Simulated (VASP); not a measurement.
Wanted: the native input for a VASP 6.6.1 run.

| Property | Result |
| --- | --- |
| Task | single point |
| Functional | PBEsol |
| Potentials or basis | VASP PAW PBE potentials, release 64 (Ti_sv, Ni) |
| Cutoff | 550 eV |
| k mesh | 18 × 18 × 18 |
| Occupations | gaussian, width 0.1 eV |
| Spin | no spin polarisation |
| Dipole correction | no |
| Second try | not_converged |
| Further INCAR settings | ALGO = All; EDIFF = 1e-06; NBANDS = 18 |

The structure of TiNi lies in POSCAR:

```
TiNi
1.0
    2.8371818333      0.0000000000      0.0000000000
    0.0000000000      2.8371818333      0.0000000000
    0.0000000000      0.0000000000      3.0510845475
Ti Ni
1 1
Direct
    0.5000000000      0.5000000000      0.5000000000
    0.0000000000      0.0000000000      0.0000000000
```

This cell differs from its parent crystal: biaxial strain in the a-b plane: -4.5 %.

One way to write it, as run:

INCAR

```
PREC     = Accurate       # precision mode
ENCUT    = 550            # plane-wave cutoff, eV
EDIFF    = 1E-6           # SCF threshold, eV
ISMEAR   = 0              # smearing method
SIGMA    = 0.1            # smearing width, eV
LREAL    = F              # projectors in reciprocal space
LASPH    = T              # aspherical terms in the spheres
NELM     = 300            # most SCF steps
ALGO     = All            # electronic algorithm
ISIF     = 2              # what is computed and relaxed
LWAVE    = F              # write WAVECAR
LCHARG   = F              # write CHGCAR
GGA      = PS             # functional
NBANDS   = 18             # bands
GGA_COMPAT= F            
ISEARCH  = 1            
KPAR     = 4
```

KPOINTS

```
Automatic mesh
0
Gamma
  18 18 18
```

Potentials or basis: VASP PAW PBE potentials, release 64 (Ti_sv, Ni).

Run with:

```console
$ cat potpaw_PBE.64/Ti_sv/POTCAR potpaw_PBE.64/Ni/POTCAR > POTCAR
$ mpirun -np 4 vasp_std > vasp.out
```

Results of the run:

```
Pressure               : 12.5 GPa
Band gap on the k mesh : zero (bands 11 and 12 overlap by 2.28 eV)
```

Caveat: the cell differs from its parent crystal (biaxial strain in the a-b plane: -4.5 %); the cell stands under pressure; the PAW data sets were made with another functional, which shifts forces and pressure a little.

It took 61 s on 4 MPI ranks on Intel(R) Xeon(R) Platinum 8259CL CPU @ 2.50GHz (Skylake/Cascade Lake), on a shared host, peak memory 0.59 GiB a rank.
